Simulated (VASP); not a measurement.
Al16N15 (a cell with a defect), 31 atoms in the cell. The cell holds a defect, 31 atoms: a = 7.627 Å, b = 7.627 Å, c = 7.627 Å, α = 109.47°, β = 109.47°, γ = 109.47°.  This cell differs from its parent crystal: atoms taken out, then relaxed in part.

| Item | Value |
| --- | --- |
| Program | VASP 6.6.1 |
| Task | single point |
| Functional | PBE |
| Potentials or basis | VASP PAW PBE potentials, release 64 (Al, N) |
| Cutoff | 520 eV |
| k mesh | 2 × 2 × 2, shifted |
| Occupations | gaussian, width 0.01 eV |
| Spin | collinear spin |
| Starting moments | [0.25, 0.0, 0.0, 0.25, 0.0, 0.25, 0.0, 0.0, 0.0, 0.0, 0.0, 0.0, 0.25, 0.0, 0.0, 0.0, 0.0, 0.0, 0.0, 0.0, 0.0, 0.0, 0.0, 0.0, 0.0, 0.0, 0.0, 0.0, 0.0, 0.0, 0.0] μB |
| Dipole correction | no |
| Further INCAR settings | LREAL = Auto; ALGO = Normal; EDIFF = 1e-07; NBANDS = 86 |

Potentials or basis: VASP PAW PBE potentials, release 64 (Al, N).

Launch:

```sh
$ cat potpaw_PBE.64/Al/POTCAR potpaw_PBE.64/N/POTCAR > POTCAR
$ mpirun -np 1 vasp_std > vasp.out
```

Hardware: 1 thread of Intel(R) Xeon(R) 6975P-C (Granite Rapids), on a shared host.

Q: How long does it take, and how much memory?

A: Run time: 4.4 min on 1 thread of Intel(R) Xeon(R) 6975P-C (Granite Rapids), on a shared host, peak memory 0.68 GiB. Counts: scf iterations 16, k points 3.
